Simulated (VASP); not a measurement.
**CsBr: single point with PBE**

Crystal: CsBr.

```
Cs Br
1.0
     4.39884    0.00000    0.00000
     0.00000    4.39884    0.00000
     0.00000    0.00000    4.06893
Cs Br
1 1
Cartesian
  0.0000 0.0000 0.0000
  2.1994 2.1994 2.0345
```

```
Program                : VASP 6.6.1
Task                   : single point
Functional             : PBE
Potentials or basis    : VASP PAW PBE potentials, release 64 (Cs_sv, Br)
Cutoff                 : 500 eV
k mesh                 : 5 × 5 × 5
Occupations            : gaussian, width 0.05 eV
Spin                   : no spin polarisation
Dipole correction      : no
Further INCAR settings : ALGO = Normal; EDIFF = 1e-06; NBANDS = 15
```

```yaml
Pressure: 1.1 GPa
Band_gap_on_the_k_mesh: 4.23 eV
```

Stress tensor (GPa, compression positive):
```
0.47 0.00 0.00
0.00 0.47 0.00
0.00 0.00 2.34
```

Levels at points of the mesh, in eV from the valence-band top:
```csv
k point,band 5,band 6,band 7,band 8,band 9,band 10,band 11,band 12
"(0.00, 0.00, 0.00)",-6.50,-0.31,-0.31,0.00,4.23,4.58,4.82,8.45
```

It took 18 s on 1 thread of Intel Xeon 8259CL, on a shared host, peak memory 0.18 GiB.

Caveat: spin-orbit coupling is left out, which moves the levels of the heavy elements.
